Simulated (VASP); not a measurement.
# Be3Ga2 (Pm-3m) in VASP: further runs

The runs below take Be3Ga2 through relaxation of cell and atoms, single point, with PBE.

All numbers are computed with VASP 6.6.1; they aren't measurements. Logs are shortened: lines on timing, memory, paths and dates and some standing lists are left out, and cuts for length are marked.

### Step 1. The cell of the first run

The structure is cubic, space group Pm-3m (No. 221). The conventional cell has a = 4.063 Å, b = 4.063 Å, c = 4.063 Å, α = 90.00°, β = 90.00°, γ = 90.00°. Be (site symmetry 4/mmm) has 2 Ga at 2.03 Å within 2.7 Å. Within 2.7 Å of Ga (site symmetry m-3m) lie 6 Be at 2.03 Å. Ga (site symmetry m-3m) has 12 Be at 2.87 Å and 8 Ga at 3.52 Å within 3.8 Å.

The cell was generated, and may not be a known phase.

### Step 2. Relaxation of cell and atoms, PBE

Input file INCAR:

```
SYSTEM = Be3Ga2
  PREC = Accurate
  ENCUT = 600
  EDIFF = 1E-7
  ISMEAR = 0
  SIGMA = 0.1
  LREAL = .False.
  LASPH = .True.
  NELM = 120
  ALGO = Normal
  ISIF = 3
  LWAVE = .False.
  LCHARG = .False.
  GGA = PE
  IBRION = 2
  NSW = 90
  EDIFFG = -0.04
  GGA_COMPAT = .False.
  NELMIN = 4
```

Input file KPOINTS:

```
Automatic mesh
0
Gamma
  4 4 4
  0 0 0
```

Input file POSCAR:

```
Be3Ga2
1.0
    4.0633340400      0.0000000000      0.0000000000
    0.0000000000      4.0633340400      0.0000000000
    0.0000000000      0.0000000000      4.0633340400
Be Ga
3 2
Direct
    0.5000000000      0.0000000000      0.0000000000
    0.0000000000      0.5000000000      0.0000000000
    0.0000000000      0.0000000000      0.5000000000
    0.0000000000      0.0000000000      0.0000000000
    0.5000000000      0.5000000000      0.5000000000
```

Potentials or basis: VASP PAW PBE potentials, release 64 (Be, Ga_d).

On the command line:

```sh
$ cat potpaw_PBE.64/Be/POTCAR potpaw_PBE.64/Ga_d/POTCAR > POTCAR
$ mpirun -np 1 vasp_std > vasp.out
```

OUTCAR:

```text
SYSTEM = Be3Ga2
   PREC = Accurate
   ENCUT = 600
   EDIFF = 1E-7
   ISMEAR = 0
   LREAL = .False.
   LASPH = .True.
   NELM = 120
   ISIF = 3
   GGA = PE
   IBRION = 2
   NSW = 90
   EDIFFG = -0.04
   NELMIN = 4

 ion  position               nearest neighbor table
   1  0.500  0.000  0.000-   4 2.03   4 2.03
   2  0.000  0.500  0.000-   4 2.03   4 2.03
   3  0.000  0.000  0.500-   4 2.03   4 2.03
   4  0.000  0.000  0.000-   1 2.03   2 2.03   3 2.03   3 2.03   2 2.03   1 2.03
   5  0.500  0.500  0.500-

  LATTYP: Found a simple cubic cell.
 ALAT       =     4.0633340400

  Lattice vectors:

 A1 = (   4.0633340400,   0.0000000000,   0.0000000000)
 A2 = (   0.0000000000,   4.0633340400,   0.0000000000)
 A3 = (   0.0000000000,   0.0000000000,   4.0633340400)

Analysis of symmetry for initial positions (statically):
=====================================================================
 Subroutine PRICEL returns:
 Original cell was already a primitive cell.

 Routine SETGRP: Setting up the symmetry group for a
 simple cubic supercell.

 Subroutine GETGRP returns: Found 48 space group operations
 (whereof 48 operations were pure point group operations)
 out of a pool of 48 trial point group operations.

The static configuration has the point symmetry O_h .

Analysis of symmetry for dynamics (positions and initial velocities):
=====================================================================
 Subroutine PRICEL returns:
 Original cell was already a primitive cell.

 Routine SETGRP: Setting up the symmetry group for a
 simple cubic supercell.

 Subroutine GETGRP returns: Found 48 space group operations
 (whereof 48 operations were pure point group operations)
 out of a pool of 48 trial point group operations.

The dynamic configuration has the point symmetry O_h .

 Subroutine INISYM returns: Found 48 space group operations
 (whereof 48 operations are pure point group operations),
 and found     1 'primitive' translations

----------------------------------------------------------------------------------------

                                     Primitive cell

  volume of cell :      67.0884

  direct lattice vectors                    reciprocal lattice vectors
     4.063334040  0.000000000  0.000000000     0.246103321  0.000000000  0.000000000
     0.000000000  4.063334040  0.000000000     0.000000000  0.246103321  0.000000000
     0.000000000  0.000000000  4.063334040     0.000000000  0.000000000  0.246103321

  length of vectors
     4.063334040  4.063334040  4.063334040     0.246103321  0.246103321  0.246103321

  position of ions in fractional coordinates (direct lattice)
     0.500000000  0.000000000  0.000000000
     0.000000000  0.500000000  0.000000000
     0.000000000  0.000000000  0.500000000
     0.000000000  0.000000000  0.000000000
     0.500000000  0.500000000  0.500000000

  ion indices of the primitive-cell ions
   primitive index   ion index
                 1           1
                 2           2
                 3           3
                 4           4
                 5           5

----------------------------------------------------------------------------------------

 KPOINTS: Automatic mesh

Automatic generation of k-mesh.
 Grid dimensions read from file:
 generate k-points for:    4    4    4

 Generating k-lattice:

  Cartesian coordinates                     Fractional coordinates (reciprocal lattice)
     0.061525830  0.000000000  0.000000000     0.250000000  0.000000000  0.000000000
     0.000000000  0.061525830  0.000000000     0.000000000  0.250000000  0.000000000
     0.000000000  0.000000000  0.061525830     0.000000000  0.000000000  0.250000000

  Length of vectors
     0.061525830  0.061525830  0.061525830

  Shift w.r.t. Gamma in fractional coordinates (k-lattice)
     0.000000000  0.000000000  0.000000000

 Subroutine IBZKPT returns following result:
 ===========================================

 Found     10 irreducible k-points:

 Following reciprocal coordinates:
            Coordinates               Weight
  0.000000  0.000000  0.000000      1.000000
  0.250000  0.000000  0.000000      6.000000
  0.500000  0.000000  0.000000      3.000000
  0.250000  0.250000  0.000000     12.000000
  0.500000  0.250000  0.000000     12.000000
  0.500000  0.500000  0.000000      3.000000
  0.250000  0.250000  0.250000      8.000000
  0.500000  0.250000  0.250000     12.000000
  0.500000  0.500000  0.250000      6.000000
  0.500000  0.500000  0.500000      1.000000
   k-points           NKPTS =     10   k-points in BZ     NKDIM =     10   number of bands    NBANDS=     20
   number of dos      NEDOS =    301   number of ions     NIONS =      5
   total plane-waves  NPLWV =  32768
   dimension x,y,z NGX =    32 NGY =   32 NGZ =   32
   dimension x,y,z NGXF=    64 NGYF=   64 NGZF=   64
   ions per type =               3   2
   NGX,Y,Z   is equivalent  to a cutoff of  13.09, 13.09, 13.09 a.u.
   NGXF,Y,Z  is equivalent  to a cutoff of  26.18, 26.18, 26.18 a.u.
 SYSTEM =  Be3Ga2
   PREC   = accura    normal or accurate (medium, high low for compatibility)
   ISTART =      0    job   : 0-new  1-cont  2-samecut
   ICHARG =      2    charge: 1-file 2-atom 10-const
   ISPIN  =      1    spin polarized calculation?
   LNONCOLLINEAR =      F non collinear calculations
   LSORBIT =      F    spin-orbit coupling
   LASPH  =      T    aspherical Exc in radial PAW
   ENCUT  =  600.0 eV  44.10 Ry    6.64 a.u.   8.12  8.12  8.12*2*pi/ulx,y,z
   NELM   =    120;   NELMIN=  4; NELMDL= -5     # of ELM steps
   EDIFF  = 0.1E-06   stopping-criterion for ELM
   LREAL  =      F    real-space projection
   EDIFFG = -.4E-01   stopping-criterion for IOM
   NSW    =     90    number of steps for IOM
   IBRION =      2    ionic relax: 0-MD 1-quasi-New 2-CG
   NFREE  =      1    steps in history (QN), initial steepest desc. (CG)
   ISIF   =      3    stress and relaxation
   ISYM   =      2    0-nonsym 1-usesym 2-fastsym
   POTIM  = 0.5000    time-step for ionic-motion
   TEBEG  =    0.0;   TEEND  =   0.0 temperature during run
   PSTRESS=    0.0 pullay stress
   NELECT =      32.0000    total number of electrons
   NUPDOWN=      -1.0000    fix difference up-down
   EMIN   =  10.00;   EMAX   =-10.00  energy-range for DOS
   EFERMI =   0.00;   METHOD = LEGACY
   ISMEAR =     0;   SIGMA  =   0.10  broadening in eV -4-tet -1-fermi 0-gaus
   EFERMI_NEDOS =   21; number of points for ismear=-14 and -15
   IALGO  =     38    algorithm
   IMIX   =      4    mixing-type and parameters
     AMIX     =   0.40;   BMIX     =  1.00
     AMIX_MAG =   1.60;   BMIX_MAG =  1.00
  volume/ion in A,a.u.               =      13.42        90.55
  Fermi-wavevector in a.u.,A,eV,Ry     =   1.279113  2.417173 22.260906  1.636130
  Thomas-Fermi vector in A             =   2.411617
   LORBIT       =      0    0 simple, 1 ext, 2 COOP (PROOUT), +10 PAW based schemes
   GGA     = PE    functional components
   LHFCALC =     F    Hartree Fock is set to
   AEXX    =    0.0000 exact exchange contribution
   IVDW    =     0    specifies the selected vdW correction
   LEPSILON=     F    determine dielectric tensor
   LRPA    =     F    only Hartree local field effects (RPA)
 conjugate gradient relaxation of ions
 non-spin polarized calculation
 Gauss-broadening in eV      SIGMA  =   0.10
  energy-cutoff  :      600.00
  volume of cell :       67.09
 maximum number of plane-waves:      2272
   NGX = 17   NGY = 17   NGZ = 17

--------------------------------------- Ionic step        1  -------------------------------------------

 number of electron      32.0000036 magnetization

 Free energy of the ion-electron system (eV)
  ---------------------------------------------------
  ext. energy  EPLUGINS =         0.00000000
  ---------------------------------------------------
  free energy    TOTEN  =       -12.71856302 eV

  energy without entropy =      -12.71765679  energy(sigma->0) =      -12.71810990

 E-fermi :   5.4859     XC(G=0): -10.4270

 val. band max:        5.3092153988   @ k =   0.2500   0.2500   0.0000
 cond. band min:       5.6442164190   @ k =   0.5000   0.0000   0.0000
 fundamental gap:      0.3350010202
 Fermi energy:         5.4859473552

 k-point     1 :       0.0000    0.0000    0.0000
  band No.  band energies     occupation
      1     -10.0419      2.00000
      2     -10.0419      2.00000
      3      -9.8427      2.00000
      4      -9.8427      2.00000
      5      -9.8427      2.00000
      6      -9.2922      2.00000
[... 219 lines left out ...]
     19      12.4682      0.00000
     20      12.4682      0.00000

------------------------ aborting loop because EDIFF is reached ----------------------------------------

  FORCE on cell =-STRESS in cart. coord.  units (eV):
  Direction    XX          YY          ZZ          XY          YZ          ZX
  --------------------------------------------------------------------------------------
  -------------------------------------------------------------------------------------
  Total        5.2966174      5.2966174      5.2966174      0.0000000     -0.0000000     -0.0000000
  in kB      126.4915769    126.4915769    126.4915769      0.0000000     -0.0000000     -0.0000000
  external PRESSURE =     126.4915769 kB  Pullay stress =       0.0000000 kB

 VOLUME and BASIS-vectors are now :
 -----------------------------------------------------------------------------
  energy-cutoff  :      600.00
  volume of cell :       67.09
      direct lattice vectors                 reciprocal lattice vectors
     4.063334040  0.000000000  0.000000000     0.246103321  0.000000000  0.000000000
     0.000000000  4.063334040  0.000000000     0.000000000  0.246103321  0.000000000
     0.000000000  0.000000000  4.063334040     0.000000000  0.000000000  0.246103321

 POSITION                                       TOTAL-FORCE (eV/Angst)
 -----------------------------------------------------------------------------------
      2.03167      0.00000      0.00000         0.000000      0.000000      0.000000
      0.00000      2.03167      0.00000         0.000000      0.000000      0.000000
      0.00000      0.00000      2.03167         0.000000      0.000000      0.000000
      0.00000      0.00000      0.00000         0.000000      0.000000      0.000000
      2.03167      2.03167      2.03167         0.000000      0.000000      0.000000
 -----------------------------------------------------------------------------------
    total drift:                                0.000000      0.000000     -0.000000

  FREE ENERGIE OF THE ION-ELECTRON SYSTEM (eV)
  ---------------------------------------------------
  free  energy   TOTEN  =       -12.7185630238 eV

  energy  without entropy=      -12.7176567859  energy(sigma->0) =      -12.71810990

--------------------------------------- Ionic step        2  -------------------------------------------

 number of electron      31.9999993 magnetization

 Free energy of the ion-electron system (eV)
  ---------------------------------------------------
  ext. energy  EPLUGINS =         0.00000000
  ---------------------------------------------------
  free energy    TOTEN  =       -13.10438163 eV

  energy without entropy =      -13.10424854  energy(sigma->0) =      -13.10431508

 E-fermi :   4.3937     XC(G=0):  -9.8286

 val. band max:        4.1630637709   @ k =   0.2500   0.2500   0.2500
 cond. band min:       4.6038476277   @ k =   0.5000   0.0000   0.0000
 fundamental gap:      0.4407838568
 Fermi energy:         4.3936939436

 k-point     1 :       0.0000    0.0000    0.0000
  band No.  band energies     occupation
      1     -10.8522      2.00000
      2     -10.8522      2.00000
      3     -10.6951      2.00000
      4     -10.6951      2.00000
      5     -10.6951      2.00000
      6     -10.4544      2.00000
[... 219 lines left out ...]
     19      10.4862      0.00000
     20      10.4863      0.00000

------------------------ aborting loop because EDIFF is reached ----------------------------------------

  FORCE on cell =-STRESS in cart. coord.  units (eV):
  Direction    XX          YY          ZZ          XY          YZ          ZX
  --------------------------------------------------------------------------------------
  -------------------------------------------------------------------------------------
  Total        0.1136638      0.1136638      0.1136638      0.0000000     -0.0000000      0.0000000
  in kB        2.3374778      2.3374778      2.3374778      0.0000000     -0.0000000      0.0000000
  external PRESSURE =       2.3374778 kB  Pullay stress =       0.0000000 kB

 VOLUME and BASIS-vectors are now :
 -----------------------------------------------------------------------------
  energy-cutoff  :      600.00
  volume of cell :       77.91
      direct lattice vectors                 reciprocal lattice vectors
     4.270989005 -0.000000000 -0.000000000     0.234137807  0.000000000  0.000000000
     0.000000000  4.270989005 -0.000000000     0.000000000  0.234137807  0.000000000
    -0.000000000 -0.000000000  4.270989005     0.000000000  0.000000000  0.234137807

 POSITION                                       TOTAL-FORCE (eV/Angst)
 -----------------------------------------------------------------------------------
      2.13549     -0.00000     -0.00000         0.000000      0.000000      0.000000
      0.00000      2.13549     -0.00000         0.000000      0.000000      0.000000
     -0.00000     -0.00000      2.13549         0.000000      0.000000      0.000000
      0.00000      0.00000      0.00000         0.000000      0.000000      0.000000
      2.13549      2.13549      2.13549        -0.000000     -0.000000      0.000000
 -----------------------------------------------------------------------------------
    total drift:                                0.000000      0.000000     -0.000000

  FREE ENERGIE OF THE ION-ELECTRON SYSTEM (eV)
  ---------------------------------------------------
  free  energy   TOTEN  =       -13.1043816290 eV

  energy  without entropy=      -13.1042485376  energy(sigma->0) =      -13.10431508

 reached required accuracy - stopping structural energy minimisation
```

Wall time 41 s (1 thread of Intel Xeon 8481C, shared host); peak memory 0.18 GiB.

What came out:

* Free energy: -13.1044 eV
* Relaxed volume: 15.58 Å³/atom
* Relaxed cell: a = 4.271 Å, b = 4.271 Å, c = 4.271 Å, α = 90.00°, β = 90.00°, γ = 90.00°
* Space group after relaxing (to 0.1 Å): Pm-3m (No. 221)
* Energy gained by relaxing: 77.2 meV/atom
* Ionic steps: 2
* Pressure after relaxing: 0.2 GPa
* Band gap on the k mesh: zero (bands 16 and 17 overlap by 4.95 eV)

Step by step:
```
step  energy change (eV)  largest force (eV/Å)  pressure (GPa)  volume (Å³)
   1              0.0000                0.0000           12.65        67.09
   2             -0.3858                0.0000            0.23        77.91
```

Final structure:
```yaml
crystal:
  lattice:
    - [4.27099, 0.00000, 0.00000]
    - [0.00000, 4.27099, 0.00000]
    - [0.00000, 0.00000, 4.27099]
  atoms:
    - { symbol: Be, position: [0.50000, 0.00000, 0.00000] }
    - { symbol: Be, position: [0.00000, 0.50000, 0.00000] }
    - { symbol: Be, position: [0.00000, 0.00000, 0.50000] }
    - { symbol: Ga, position: [0.00000, 0.00000, 0.00000] }
    - { symbol: Ga, position: [0.50000, 0.50000, 0.50000] }
```

Levels at points of the mesh, in eV from the Fermi level:
| k point | band 14 | band 15 | band 16 | band 17 | band 18 | band 19 |
| --- | --- | --- | --- | --- | --- | --- |
| (0.00, 0.00, 0.00) | -3.37 | -3.37 | 0.38 | 0.38 | 2.77 | 2.77 |
| (0.50, 0.00, 0.00) | -2.32 | -1.16 | -0.46 | 0.21 | 0.21 | 1.62 |
| (0.50, 0.50, 0.00) | -5.35 | -1.55 | 1.97 | 1.98 | 2.03 | 2.03 |
| (0.50, 0.50, 0.50) | -3.75 | -3.75 | -2.99 | -2.99 | -2.99 | 6.09 |

Caveat: the k points lie up to 0.37 Å⁻¹ apart in the final cell, too coarse for converged energies and pressures of a metal; the volume moved by over 15 % at a fixed basis, so the end points are rough.

### Step 3. Single point, PBE

Input file INCAR:

```
SYSTEM = Be3Ga2
ALGO = Normal
EDIFF = 1E-6
ENCUT = 600
GGA = PE
GGA_COMPAT = .False.
ISIF = 2
ISMEAR = 0
LASPH = .True.
LCHARG = .False.
LREAL = .False.
LWAVE = .False.
NBANDS = 43
NELM = 120
PREC = Accurate
SIGMA = 0.2
```

Input file KPOINTS:

```
k-points
0
Gamma
  6 6 4
  0 0 0
```

Input file POSCAR:

```
Be3Ga2
1.0
    0.0000000000      4.2773059708      0.0000000000
    0.0000000000      0.0000000000      4.2773059708
    8.5546119416      0.0000000000      0.0000000000
Be Ga
6 4
Direct
    0.0000000000      0.0000000000      0.2500000000
    0.0000000000      0.0000000000      0.7500000000
    0.5000000000      0.0000000000      0.5000000000
    0.5000000000      0.0000000000      1.0000000000
    1.0000000000      0.5000000000      0.5000000000
    0.0000000000      0.5000000000      1.0000000000
    1.0000000000      0.0000000000      0.5000000000
    0.0000000000      0.0000000000      1.0000000000
    0.5000000000      0.5000000000      0.2500000000
    0.5000000000      0.5000000000      0.7500000000
```

Potentials or basis: VASP PAW PBE potentials, release 64 (Be, Ga_d).

On the command line:

```sh
$ cat potpaw_PBE.64/Be/POTCAR potpaw_PBE.64/Ga_d/POTCAR > POTCAR
$ mpirun -np 1 vasp_std > vasp.out
```

It took 6.3 min on 1 thread of Intel Xeon 8481C, shared host; peak memory 0.39 GiB.

The run converged. Its results:

| Quantity | Value |
| --- | --- |
| Free energy | -26.1377 eV |
| Pressure | 0.0 GPa |
| Band gap on the k mesh | zero (bands 32 and 33 overlap by 2.96 eV) |

Levels at points of the mesh, in eV from the Fermi level:
```tsv
k point	band 30	band 31	band 32	band 33	band 34	band 35
(0.00, 0.00, 0.00)	-1.32	-0.62	0.07	0.07	0.22	0.22
(0.50, 0.00, 0.00)	-1.33	-0.62	0.07	0.07	1.44	1.65
(0.50, 0.50, 0.00)	-3.12	-3.12	-3.12	-1.72	1.80	1.81
(0.00, 0.00, 0.50)	-2.36	0.55	0.55	0.77	0.77	1.41
(0.50, 0.00, 0.50)	-2.16	0.54	0.54	0.58	0.58	0.74
(0.50, 0.50, 0.50)	-3.02	-1.30	-1.30	-1.15	-1.15	-1.15
```

The gap in the log of VASP goes by the Fermi energy; the results here count the filled bands.